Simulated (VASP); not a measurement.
# AlCo (Pm-3m) in VASP: a series of runs

Runs on AlCo. Level: PBEsol. Tasks: single point, relaxation of cell and atoms.

All numbers are computed with VASP 6.6.1; they aren't measurements. Logs are shortened: lines on timing, memory, paths and dates and some standing lists are left out, and cuts for length are marked.

## 1. The cell of the first run

The structure is cubic, space group Pm-3m (No. 221). Conventional cell: a = 2.823 Å, b = 2.823 Å, c = 2.823 Å, α = 90.00°, β = 90.00°, γ = 90.00°. Al (site symmetry m-3m) has 8 Co at 2.44 Å and 6 Al at 2.82 Å within 3.2 Å. Co (site symmetry m-3m) has 8 Al at 2.44 Å and 6 Co at 2.82 Å within 3.2 Å.

## 2. Single point, PBEsol, collinear spin, ferromagnetic start

INCAR

```
PREC     = Accurate       # precision mode
ENCUT    = 600            # plane-wave cutoff, eV
EDIFF    = 1E-6           # SCF threshold, eV
ISMEAR   = -1             # smearing method
SIGMA    = 0.1            # smearing width, eV
LREAL    = F              # projectors in reciprocal space
LASPH    = T              # aspherical terms in the spheres
NELM     = 200            # most SCF steps
ALGO     = Normal         # electronic algorithm
ISIF     = 2              # what is computed and relaxed
LWAVE    = F              # write WAVECAR
LCHARG   = T              # write CHGCAR
ISPIN    = 2              # spin polarisation
MAGMOM   = 0 2.5          # initial moments
LORBIT   = 11             # projections on sites
LMAXMIX  = 4              # l up to which the mixer works
GGA      = PS             # functional
LELF     = T              # ELF
LVHAR    = T            
NBANDS   = 17             # bands
GGA_COMPAT= F
```

KPOINTS

```
regular mesh
0
Gamma
  9 9 9
```

POSCAR

```
AlCo
1.0
    2.8232351899      0.0000000000      0.0000000000
    0.0000000000      2.8232351899      0.0000000000
    0.0000000000      0.0000000000      2.8232351899
Al Co
1 1
Direct
    0.0000000000      0.0000000000      0.0000000000
    0.5000000000      0.5000000000      0.5000000000
```

Potentials or basis: VASP PAW PBE potentials, release 64 (Al, Co).

Launch:

```sh
cat potpaw_PBE.64/Al/POTCAR potpaw_PBE.64/Co/POTCAR > POTCAR
mpirun -np 1 vasp_std > vasp.out
```

OUTCAR:

```text
PREC = Accurate
   ENCUT = 600
   EDIFF = 1E-6
   ISMEAR = -1
   LREAL = F
   LASPH = T
   NELM = 200
   ISIF = 2
   ISPIN = 2
   LORBIT = 11
   GGA = PS

 ion  position               nearest neighbor table
   1  0.000  0.000  0.000-   2 2.44   2 2.44   2 2.44   2 2.44   2 2.44   2 2.44   2 2.44   2 2.44

   2  0.500  0.500  0.500-   1 2.44   1 2.44   1 2.44   1 2.44   1 2.44   1 2.44   1 2.44   1 2.44

  LATTYP: Found a simple cubic cell.
 ALAT       =     2.8232351899

  Lattice vectors:

 A1 = (   2.8232351899,   0.0000000000,   0.0000000000)
 A2 = (   0.0000000000,   2.8232351899,   0.0000000000)
 A3 = (   0.0000000000,   0.0000000000,   2.8232351899)

Analysis of symmetry for initial positions (statically):
=====================================================================
 Subroutine PRICEL returns:
 Original cell was already a primitive cell.

 Routine SETGRP: Setting up the symmetry group for a
 simple cubic supercell.

 Subroutine GETGRP returns: Found 48 space group operations
 (whereof 48 operations were pure point group operations)
 out of a pool of 48 trial point group operations.

The static configuration has the point symmetry O_h .

Analysis of symmetry for dynamics (positions and initial velocities):
=====================================================================
 Subroutine PRICEL returns:
 Original cell was already a primitive cell.

 Routine SETGRP: Setting up the symmetry group for a
 simple cubic supercell.

 Subroutine GETGRP returns: Found 48 space group operations
 (whereof 48 operations were pure point group operations)
 out of a pool of 48 trial point group operations.

The dynamic configuration has the point symmetry O_h .

Analysis of structural, dynamic, and magnetic symmetry:
=====================================================================
 Subroutine PRICEL returns:
 Original cell was already a primitive cell.

 Routine SETGRP: Setting up the symmetry group for a
 simple cubic supercell.

 Subroutine GETGRP returns: Found 48 space group operations
 (whereof 48 operations were pure point group operations)
 out of a pool of 48 trial point group operations.

The overall configuration has the point symmetry O_h .

[... 109 lines left out ...]
   NELECT =      12.0000    total number of electrons
   NUPDOWN=      -1.0000    fix difference up-down
   EMIN   =  10.00;   EMAX   =-10.00  energy-range for DOS
   EFERMI =   0.00;   METHOD = LEGACY
   ISMEAR =    -1;   SIGMA  =   0.10  broadening in eV -4-tet -1-fermi 0-gaus
   EFERMI_NEDOS =   21; number of points for ismear=-14 and -15
   IALGO  =     38    algorithm
   IMIX   =      4    mixing-type and parameters
     AMIX     =   0.40;   BMIX     =  1.00
     AMIX_MAG =   1.60;   BMIX_MAG =  1.00
  volume/ion in A,a.u.               =      11.25        75.93
  Fermi-wavevector in a.u.,A,eV,Ry     =   1.327562  2.508729 23.979196  1.762421
  Thomas-Fermi vector in A             =   2.456865
   LORBIT       =     11    0 simple, 1 ext, 2 COOP (PROOUT), +10 PAW based schemes
   GGA     = PS    functional components
   LHFCALC =     F    Hartree Fock is set to
   AEXX    =    0.0000 exact exchange contribution
   IVDW    =     0    specifies the selected vdW correction
   LEPSILON=     F    determine dielectric tensor
   LRPA    =     F    only Hartree local field effects (RPA)
 spin polarized calculation
  energy-cutoff  :      600.00
  volume of cell :       22.50
 maximum number of plane-waves:       767
 NGX is ok and might be reduce to    24

 number of electron      11.9999996 magnetization      -0.0094165

 number of electron      11.9999996 magnetization       0.0009416

 Free energy of the ion-electron system (eV)
  ---------------------------------------------------
  ext. energy  EPLUGINS =         0.00000000
  ---------------------------------------------------
  free energy    TOTEN  =       -13.09606754 eV

  energy without entropy =      -13.07152092  energy(sigma->0) =      -13.08379423

 E-fermi :  10.7703     XC(G=0): -12.5233

 val. band max:       10.7633355808   @ k =   0.4444   0.4444   0.1111
 cond. band min:      10.9302440171   @ k =   0.4444   0.3333   0.0000
 fundamental gap:      0.1669084363
 Fermi energy:        10.7702650542

 spin component 1

 k-point     1 :       0.0000    0.0000    0.0000
  band No.  band energies     occupation
      1      -0.4315      1.00000
      2       7.7176      1.00000
      3       7.7176      1.00000
      4       9.9795      0.99963
      5       9.9795      0.99963
      6       9.9795      0.99963
[... 459 lines left out ...]
      6       9.5834      0.99999
[... 9 lines left out ...]
     16      32.7516      0.00000
     17      34.3241      0.00000

 [... further k-points ...]

 spin component 2

 k-point     1 :       0.0000    0.0000    0.0000
  band No.  band energies     occupation
      1      -0.4319      1.00000
      2       7.7190      1.00000
      3       7.7190      1.00000
      4       9.9804      0.99963
      5       9.9804      0.99963
      6       9.9804      0.99963
[... 459 lines left out ...]
      6       9.5840      0.99999
[... 9 lines left out ...]
     16      32.7513      0.00000
     17      34.3236      0.00000

 [... further k-points ...]
[... 5 lines left out ...]
  --------------------------------------------------------------------------------------
  -------------------------------------------------------------------------------------
  Total        0.0155213      0.0155213      0.0155213      0.0000000     -0.0000000     -0.0000000
  in kB        1.1050878      1.1050878      1.1050878      0.0000000     -0.0000000     -0.0000000
  external PRESSURE =       1.1050878 kB  Pullay stress =       0.0000000 kB

 VOLUME and BASIS-vectors are now :
 -----------------------------------------------------------------------------
  energy-cutoff  :      600.00
  volume of cell :       22.50
      direct lattice vectors                 reciprocal lattice vectors
     2.823235190  0.000000000  0.000000000     0.354203576  0.000000000  0.000000000
     0.000000000  2.823235190  0.000000000     0.000000000  0.354203576  0.000000000
     0.000000000  0.000000000  2.823235190     0.000000000  0.000000000  0.354203576

 POSITION                                       TOTAL-FORCE (eV/Angst)
 -----------------------------------------------------------------------------------
      0.00000      0.00000      0.00000         0.000000      0.000000      0.000000
      1.41162      1.41162      1.41162         0.000000      0.000000      0.000000
 -----------------------------------------------------------------------------------
    total drift:                                0.000000     -0.000000     -0.000000

  FREE ENERGIE OF THE ION-ELECTRON SYSTEM (eV)
  ---------------------------------------------------
  free  energy   TOTEN  =       -13.0960675432 eV

  energy  without entropy=      -13.0715209171  energy(sigma->0) =      -13.08379423

 total charge

# of ion       s       p       d       tot
------------------------------------------
    1        0.397   0.441   0.000   0.838
    2        0.447   0.531   7.533   8.511
--------------------------------------------------
tot          0.844   0.972   7.533   9.349

 magnetization (x)

# of ion       s       p       d       tot
------------------------------------------
    1       -0.000  -0.000   0.000  -0.000
    2       -0.000  -0.000   0.001   0.001
--------------------------------------------------
tot         -0.000  -0.000   0.001   0.001
```

OSZICAR:

```text
N       E                     dE             d eps       ncg     rms          rms(c)
DAV:   1     0.398815991019E+02    0.39882E+02   -0.53158E+03  2412   0.809E+02
DAV:   2    -0.120933369647E+02   -0.51975E+02   -0.46292E+02  2617   0.162E+02
DAV:   3    -0.143630981355E+02   -0.22698E+01   -0.22315E+01  2937   0.349E+01
DAV:   4    -0.143978663931E+02   -0.34768E-01   -0.34742E-01  2879   0.380E+00
DAV:   5    -0.143988849933E+02   -0.10186E-02   -0.10185E-02  2909   0.692E-01    0.147E+01
DAV:   6    -0.172370121568E+02   -0.28381E+01   -0.46753E+01  2639   0.766E+01    0.173E+01
DAV:   7    -0.131088678491E+02    0.41281E+01   -0.26066E+01  2737   0.488E+01    0.279E+00
DAV:   8    -0.131085810518E+02    0.28680E-03   -0.19120E-01  2988   0.291E+00    0.145E+00
DAV:   9    -0.130971857833E+02    0.11395E-01   -0.56843E-02  3254   0.156E+00    0.885E-01
DAV:  10    -0.130960764439E+02    0.11093E-02   -0.22382E-03  3185   0.345E-01    0.206E-01
DAV:  11    -0.130960576946E+02    0.18749E-04   -0.19441E-04  3108   0.106E-01    0.114E-01
DAV:  12    -0.130960646745E+02   -0.69799E-05   -0.20628E-04  2997   0.112E-01    0.354E-02
DAV:  13    -0.130960674513E+02   -0.27769E-05   -0.11635E-05  3088   0.284E-02    0.105E-02
DAV:  14    -0.130960675432E+02   -0.91865E-07   -0.51000E-07  1406   0.620E-03
   1 F= -.13096068E+02 E0= -.13083794E+02  d E =-.245466E-01  mag=     0.0003
```

stdout:

```text
POSCAR found type information on POSCAR AlCo
 POSCAR found :  2 types and       2 ions
 scaLAPACK will be used
 -----------------------------------------------------------------------------
|                                                                             |
|                                                                             |
|     You enforced a specific xc type in the INCAR file but a different       |
|     I HOPE YOU KNOW WHAT YOU ARE DOING!                                     |
|                                                                             |
 -----------------------------------------------------------------------------

 LDA part: xc-table for (Slater+PW92), standard interpolation
 POSCAR, INCAR and KPOINTS ok, starting setup
 FFT: planning ... GRIDC
 FFT: planning ... GRID_SOFT
 FFT: planning ... GRID
 WAVECAR not read
 entering main loop
```

Wall time 41 s (1 thread of Intel Xeon 8481C, shared host); peak memory 0.16 GiB.

What came out:

```
Free energy                                           : -13.0961 eV
Pressure                                              : 0.1 GPa
Band gap on the k mesh                                : zero (filled and empty bands overlap)
Net moment                                            : 0.00 μB per cell
Valence electrons inside the program's atomic spheres : Al 0.84; Co 8.51
```

Caveat: the moments typed at the start vanished in this run; the PAW data sets were made with another functional, which shifts forces and pressure a little.

## 3. Relaxation of cell and atoms, PBEsol, collinear spin, ferromagnetic start

This run uses another cell than the first one, of 11.21 Å³/atom.

INCAR

```
PREC = Accurate ; ENCUT = 600
EDIFF = 1E-7 ; ISMEAR = -1
SIGMA = 0.1 ; LREAL = False
LASPH = True ; NELM = 200
ALGO = Normal ; ISIF = 3
LWAVE = False ; LCHARG = False
ISPIN = 2 ; MAGMOM = 0 2.5
LORBIT = 11 ; LMAXMIX = 4
GGA = PS ; IBRION = 2
NSW = 80 ; EDIFFG = -0.01
GGA_COMPAT = False ; NELMIN = 4
```

KPOINTS

```
Automatic mesh
0
Gamma
  9 9 9
```

POSCAR

```
AlCo
1.0
    2.8200000000      0.0000000000      0.0000000000
    0.0000000000      2.8200000000      0.0000000000
    0.0000000000      0.0000000000      2.8200000000
Al Co
1 1
Direct
    0.0000000000      0.0000000000      0.0000000000
    0.5000000000      0.5000000000      0.5000000000
```

Potentials or basis: VASP PAW PBE potentials, release 64 (Al, Co).

Launch:

```sh
cat potpaw_PBE.64/Al/POTCAR potpaw_PBE.64/Co/POTCAR > POTCAR
mpirun -np 1 vasp_std > vasp.out
```

OUTCAR:

```text
PREC = Accurate
   ENCUT = 600
   EDIFF = 1E-7
   ISMEAR = -1
   LREAL = False
   LASPH = True
   NELM = 200
   ISIF = 3
   ISPIN = 2
   LORBIT = 11
   GGA = PS
   IBRION = 2
   NSW = 80
   EDIFFG = -0.01
   NELMIN = 4

 ion  position               nearest neighbor table
   1  0.000  0.000  0.000-   2 2.44   2 2.44   2 2.44   2 2.44   2 2.44   2 2.44   2 2.44   2 2.44

   2  0.500  0.500  0.500-   1 2.44   1 2.44   1 2.44   1 2.44   1 2.44   1 2.44   1 2.44   1 2.44

  LATTYP: Found a simple cubic cell.
 ALAT       =     2.8200000000

  Lattice vectors:

 A1 = (   2.8200000000,   0.0000000000,   0.0000000000)
 A2 = (   0.0000000000,   2.8200000000,   0.0000000000)
 A3 = (   0.0000000000,   0.0000000000,   2.8200000000)

Analysis of symmetry for initial positions (statically):
=====================================================================
 Subroutine PRICEL returns:
 Original cell was already a primitive cell.

 Routine SETGRP: Setting up the symmetry group for a
 simple cubic supercell.

 Subroutine GETGRP returns: Found 48 space group operations
 (whereof 48 operations were pure point group operations)
 out of a pool of 48 trial point group operations.

The static configuration has the point symmetry O_h .

Analysis of symmetry for dynamics (positions and initial velocities):
=====================================================================
 Subroutine PRICEL returns:
 Original cell was already a primitive cell.

 Routine SETGRP: Setting up the symmetry group for a
 simple cubic supercell.

 Subroutine GETGRP returns: Found 48 space group operations
 (whereof 48 operations were pure point group operations)
 out of a pool of 48 trial point group operations.

The dynamic configuration has the point symmetry O_h .

Analysis of structural, dynamic, and magnetic symmetry:
=====================================================================
 Subroutine PRICEL returns:
 Original cell was already a primitive cell.

[... 153 lines left out ...]
  ---------------------------------------------------
  ext. energy  EPLUGINS =         0.00000000
  ---------------------------------------------------
  free energy    TOTEN  =       -13.09586079 eV

  energy without entropy =      -13.07151371  energy(sigma->0) =      -13.08368725

------------------------ aborting loop because EDIFF is reached ----------------------------------------

  FORCE on cell =-STRESS in cart. coord.  units (eV):
  Direction    XX          YY          ZZ          XY          YZ          ZX
  --------------------------------------------------------------------------------------
  -------------------------------------------------------------------------------------
  Total        0.0999124      0.0999124      0.0999124     -0.0000000     -0.0000000     -0.0000000
  in kB        7.1380974      7.1380974      7.1380974     -0.0000000     -0.0000000     -0.0000000
  external PRESSURE =       7.1380974 kB  Pullay stress =       0.0000000 kB
[... 63 lines left out ...]
 number of electron      11.9999996 magnetization      -0.0000021

 number of electron      11.9999996 magnetization       0.0000017

 Free energy of the ion-electron system (eV)
  ---------------------------------------------------
  ext. energy  EPLUGINS =         0.00000000
  ---------------------------------------------------
  free energy    TOTEN  =       -13.09603893 eV

  energy without entropy =      -13.07148195  energy(sigma->0) =      -13.08376044

 E-fermi :  10.7680     XC(G=0): -12.5224

 val. band max:       10.7601365563   @ k =   0.4444   0.4444   0.1111
 cond. band min:      10.9288388613   @ k =   0.4444   0.3333   0.0000
 fundamental gap:      0.1687023050
 Fermi energy:        10.7679555017

 spin component 1

 k-point     1 :       0.0000    0.0000    0.0000
  band No.  band energies     occupation
      1      -0.4329      1.00000
      2       7.7168      1.00000
      3       7.7168      1.00000
      4       9.9779      0.99963
      5       9.9779      0.99963
      6       9.9779      0.99963
      7      16.9317      0.00000
      8      16.9317      0.00000
      9      16.9317      0.00000
     10      19.6968      0.00000
     11      19.6969      0.00000
[... 310 lines left out ...]
  band No.  band energies     occupation
      1       4.7996      1.00000
      2       6.4791      1.00000
      3       8.0402      1.00000
      4       8.6729      1.00000
      5       9.4502      1.00000
      6       9.5817      0.99999
      7      11.0486      0.05697
      8      14.6221      0.00000
      9      16.0750      0.00000
     10      20.6980      0.00000
     11      22.7698      0.00000

 [... further k-points ...]

 spin component 2

 k-point     1 :       0.0000    0.0000    0.0000
  band No.  band energies     occupation
      1      -0.4329      1.00000
      2       7.7168      1.00000
      3       7.7168      1.00000
      4       9.9779      0.99963
      5       9.9779      0.99963
      6       9.9779      0.99963
      7      16.9317      0.00000
      8      16.9317      0.00000
      9      16.9317      0.00000
     10      19.6968      0.00000
     11      19.6969      0.00000
[... 351 lines left out ...]
  FREE ENERGIE OF THE ION-ELECTRON SYSTEM (eV)
  ---------------------------------------------------
  free  energy   TOTEN  =       -13.0960389288 eV

  energy  without entropy=      -13.0714819532  energy(sigma->0) =      -13.08376044

 reached required accuracy - stopping structural energy minimisation

 total charge

# of ion       s       p       d       tot
------------------------------------------
    1        0.397   0.441   0.000   0.838
    2        0.447   0.531   7.533   8.511
--------------------------------------------------
tot          0.844   0.972   7.533   9.349

 magnetization (x)

# of ion       s       p       d       tot
------------------------------------------
    1        0.000   0.000   0.000   0.000
    2        0.000   0.000  -0.000  -0.000
--------------------------------------------------
tot          0.000   0.000  -0.000  -0.000
```

CONTCAR:

```text
AlCo
   1.00000000000000
     2.8234035345758368    0.0000000000000000   -0.0000000000000000
    -0.0000000000000000    2.8234035345758368    0.0000000000000000
     0.0000000000000000   -0.0000000000000000    2.8234035345758368
  Al              Co
     1     1
Direct
     0.0000000000000000    0.0000000000000000    0.0000000000000000
     0.5000000000000000    0.5000000000000000    0.5000000000000000

  0.00000000E+00  0.00000000E+00  0.00000000E+00
  0.00000000E+00  0.00000000E+00  0.00000000E+00
```

It took 36 s on 1 thread of Intel Xeon (Emerald Rapids), shared host; peak memory 0.16 GiB.

Results:

* Free energy: -13.0960 eV
* Relaxed volume: 11.25 Å³/atom
* Relaxed cell: a = 2.823 Å, b = 2.823 Å, c = 2.823 Å, α = 90.00°, β = 90.00°, γ = 90.00°
* Space group after relaxing (to 0.1 Å): Pm-3m (No. 221)
* Energy gained by relaxing: 0.1 meV/atom
* Ionic steps: 3
* Pressure after relaxing: 0.0 GPa
* Band gap on the k mesh: zero (filled and empty bands overlap)
* Net moment: 0.00 μB per cell
* Valence electrons inside the program's atomic spheres: Al 0.84; Co 8.51

Step by step:
| step | energy change (eV) | largest force (eV/Å) | pressure (GPa) | volume (Å³) |
| --- | --- | --- | --- | --- |
| 1 | 0.0000 | 0.0000 | 0.71 | 22.43 |
| 2 | 0.0000 | 0.0000 | -0.70 | 22.59 |
| 3 | -0.0002 | 0.0000 | 0.02 | 22.51 |

Final structure:
```xyz
2
Lattice="2.8234 0.0000 0.0000 0.0000 2.8234 0.0000 0.0000 0.0000 2.8234" Properties=species:S:1:pos:R:3 pbc="T T T"
Al    0.0000    0.0000    0.0000
Co    1.4117    1.4117    1.4117
```

Levels at points of the mesh, in eV from the Fermi level:
Spin up:
```
           k point  band 2  band 3  band 4  band 5  band 6  band 7  band 8  band 9  band 10  band 11
(0.00, 0.00, 0.00)   -3.05   -3.05   -0.79   -0.79   -0.79    6.16    6.16    6.16     8.93     8.93
```
Spin down:
```csv
k point,band 3,band 4,band 5,band 6,band 7,band 8,band 9,band 10
"(0.00, 0.00, 0.00)",-3.05,-0.79,-0.79,-0.79,6.16,6.16,6.16,8.93
```

Caveat: the moments typed at the start vanished in this run; the PAW data sets were made with another functional, which shifts forces and pressure a little.

The gap in the log of VASP goes by the Fermi energy; the results here count the filled bands.